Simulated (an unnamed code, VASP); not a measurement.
**One calculation of RbBr, two programs**

Contents of INCAR:

```
PREC = Accurate ; ENCUT = 520
EDIFF = 1E-8 ; ISMEAR = -1
SIGMA = 0.03 ; LREAL = F
LASPH = T ; NELM = 80
ALGO = Normal ; ISIF = 2
LWAVE = F ; LCHARG = F
GGA = PS ; LEFG = T
NBANDS = 15
```

KPOINTS

```
regular mesh
0
Gamma
  7 7 7
```

Contents of POSCAR:

```
RbBr
1.0
    0.0685500000      3.4617750000      3.4617750000
    3.4617750000      0.0685500000      3.4617750000
    3.4617750000      3.4617750000      0.0685500000
Rb Br
1 1
Direct
    0.0000000000      0.0000000000      0.0000000000
    0.5000000000      0.5000000000      0.5000000000
```

Input for the unnamed code:

```yaml
crystal:
  lattice:
    - [0.06855, 3.461775, 3.461775]
    - [3.461775, 0.06855, 3.461775]
    - [3.461775, 3.461775, 0.06855]
  atoms:
    - { symbol: Rb, position: [0.0, 0.0, 0.0] }
    - { symbol: Br, position: [0.5, 0.5, 0.5] }
kpoints:
  mp_grid: { grid: [7, 7, 7] }
scf:
  occupations: { method: fermi_dirac, width: 0.03 }
hamiltonian:
  xc: pbesol
  pseudopotentials: { kind: all_electron, datasets: crystal }
output:
  forces: true
  stress: true
  eigenvalues: true
  efg: { contact_densities: true }
```

Change from the starting cell: equal xy, yz and zx shear strains of +2 %, crystal datasets.

Alike in both runs: task electric field gradients; functional PBEsol; k mesh 7 × 7 × 7; occupations fermi-dirac, width 0.03 eV; no spin polarisation.

```csv
,VASP,unnamed code
version,VASP 6.6.1,unnamed code
potentials or method,"VASP PAW PBE potentials, release 64 (Rb_sv, Br), cutoff 520 eV","all-electron PAW with datasets made for the crystal, scalar-relativistic"
```

The unnamed code gave:

* gap on the k mesh at the Fermi level (eV): 4.19
* pressure (GPa): -0.1
* traceless stress, the component that is largest in VASP (GPa): -0.09
* size of Vzz on the site where it differs most (V/Å²): 4.5

Problem. Which values does VASP return?

Solution. gap on the k mesh at the Fermi level (eV): 4.19; pressure (GPa): 0.0; traceless stress, the component that is largest in VASP (GPa): -0.09; size of Vzz on the site where it differs most (V/Å²): 3.8.

VASP's potentials were made for PBE, not for PBEsol. The unnamed code ran all-electron here, and VASP with PAW potentials.

Time and hardware:

|  | unnamed code | VASP |
| --- | --- | --- |
| wall time | 4.1 s | not given |
| run on | 1 thread | 1 core |
| processor | Arm Neoverse V2 | Intel Xeon Platinum 8259CL (Skylake/Cascade Lake) |
| launch command | `dft run input.yaml --threads 1 --pin off --max-ram 3072MiB --backend cpu --events-out ev --progress --plain --runs-dir out` | `mpirun -np 1 vasp_std > vasp.out` |

Each time is that of a single run on a shared host, so it is rough. A time includes anything else that the run computed. The unnamed code was a development build.
